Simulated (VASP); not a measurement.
# Si6S: single point with PBE

The system is Si6S, a slab with vacuum.

```
CELL_PARAMETERS angstrom
3.86754 0.00000 0.00000
0.00000 5.46952 0.00000
0.00000 0.00000 19.22384
ATOMIC_POSITIONS crystal
Si 0.50000 0.00000 0.20807
Si 0.00000 0.25000 0.20807
Si 0.00000 0.50244 0.30629
Si 0.50000 0.74756 0.30629
Si 0.50000 0.00986 0.40178
Si 0.00000 0.24014 0.40178
S 0.83333 0.00986 0.49387
```

```json
{
  "Program": "VASP 6.6.1",
  "Task": "single point",
  "Functional": "PBE",
  "Potentials or basis": "VASP PAW PBE potentials, release 64 (Si, S)",
  "Cutoff": "520 eV",
  "k mesh": "7 × 5 × 1",
  "Occupations": "gaussian, width 0.05 eV",
  "Spin": "collinear spin",
  "Starting moments": "[0.0, 0.0, 0.0, 0.0, 0.0, 0.0, 2.0] μB"
}
```

```json
{
  "Largest force": "0.830 eV/Å",
  "Net moment": "-0.13 μB per cell",
  "Site moments": "Si -0.14, +0.09, -0.01, +0.01, -0.00, +0.02; S +0.01 μB",
  "Valence electrons inside the program's atomic spheres": "Si 1.63, 1.67, 1.68, 1.66, 1.65 (each value once); S 3.67"
}
```

Forces on the atoms (eV/Å):
```
Si  -0.059  0.621  0.124
Si   0.079 -0.589 -0.100
Si  -0.023  0.572 -0.081
Si   0.046 -0.340 -0.030
Si   0.336  0.048 -0.159
Si   0.361 -0.687  0.293
S   -0.739  0.374 -0.046
```

Levels at points of the mesh, in eV from the Fermi level:
Spin up:
| k point | band 13 | band 14 | band 15 | band 16 | band 17 | band 18 |
| --- | --- | --- | --- | --- | --- | --- |
| (0.00, 0.00, 0.00) | -0.87 | -0.35 | -0.11 | 0.62 | 1.22 | 1.55 |
Spin down:
```
           k point  band 11  band 12  band 13  band 14  band 15  band 16  band 17  band 18  band 19  band 20
(0.00, 0.00, 0.00)    -2.06    -1.72    -0.89    -0.38    -0.01     0.32     1.28     1.60     2.87     2.92
```

Run time: 23 min on 1 thread of Intel(R) Xeon(R) Processor (Emerald Rapids), with other jobs on the host, peak memory 0.76 GiB.
